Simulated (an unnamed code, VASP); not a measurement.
## One calculation of ZnO, two programs

File INCAR:

```
SYSTEM = ZnO
ALGO = Normal
EDIFF = 1E-6
ENCUT = 600
GGA = CA
GGA_COMPAT = .False.
ISIF = 2
ISMEAR = 0
LASPH = .True.
LCHARG = .True.
LELF = .True.
LREAL = .False.
LVHAR = .True.
LWAVE = .False.
NBANDS = 26
NELM = 120
PREC = Accurate
SIGMA = 0.1
```

The input KPOINTS:

```
k-points
0
Gamma
  6 6 4
  0 0 0
```

The input POSCAR:

```
ZnO
1.0
    3.2400000000      0.0000000000      0.0000000000
   -1.6200000000      2.8059223000      0.0000000000
    0.0000000000      0.0000000000      5.2200000000
Zn O
2 2
Direct
    0.3333333000      0.6666667000      0.0000000000
    0.6666667000      0.3333333000      0.5000000000
    0.3333333000      0.6666667000      0.3770000000
    0.6666667000      0.3333333000      0.8770000000
```

Input for the unnamed code:

```yaml
crystal:
  lattice:
    - [3.24, 0.0, 0.0]
    - [-1.62, 2.8059223, 0.0]
    - [0.0, 0.0, 5.22]
  atoms:
    - { symbol: Zn, position: [0.3333333, 0.6666667, 0.0] }
    - { symbol: Zn, position: [0.6666667, 0.3333333, 0.5] }
    - { symbol: O, position: [0.3333333, 0.6666667, 0.377] }
    - { symbol: O, position: [0.6666667, 0.3333333, 0.877] }
basis:
  ecutwfc: 420
kpoints:
  mp_grid: { grid: [6, 6, 4] }
hamiltonian:
  xc: lda
  pseudopotentials: { kind: paw, paw: { folder: soft_1 } }
scf:
  occupations: { method: gaussian, width: 0.1 }
output:
  forces: true
  stress: true
  eigenvalues: true
```

Alike in both runs: task single point; functional LDA; k mesh 6 × 6 × 4; occupations gaussian, width 0.1 eV; no spin polarisation.

|  | VASP | unnamed code |
| --- | --- | --- |
| version | VASP 6.6.1 | unnamed code |
| potentials or method | VASP PAW LDA potentials, release 64 (Zn, O), cutoff 600 eV | scalar-relativistic, plane waves, PAW |
| valence electrons in the cell | 36 | 36 |

```tsv
	VASP	unnamed code	unnamed code less VASP
gap on the k mesh at the Fermi level (eV)	0.74	0.73	-0.014
least direct gap on the mesh (eV)	0.74	0.73	-0.014
pressure (GPa)	-5.9	-6.7	-0.78
traceless stress, the component that is largest in VASP (GPa)	0.93	0.87	-0.054
rms of the force components (eV/Å)	0.046	0.043	-0.0023
```

LDA's correlation is that of Perdew and Zunger in VASP and of Perdew and Wang (1992) in the unnamed code. Atom by atom the forces differ by 0.002 eV/Å (rms over components).

How long it took:

|  | unnamed code | VASP |
| --- | --- | --- |
| wall time | 1.4 s | not given |
| run on | 4 threads | 1 core |
| processor | Intel Xeon Platinum 8375C (Ice Lake) | Intel Xeon Platinum 8375C (Ice Lake) |
| launch command | `dft run input.yaml --threads 4 --pin off --max-ram 11264MiB --backend cpu --events-out ev --progress --plain --runs-dir out` | `mpirun -np 1 vasp_std > vasp.out` |

Each run was timed once on a host shared with other jobs, which can slow it. A run may also have computed things that aren't shown. The unnamed code was a development build.
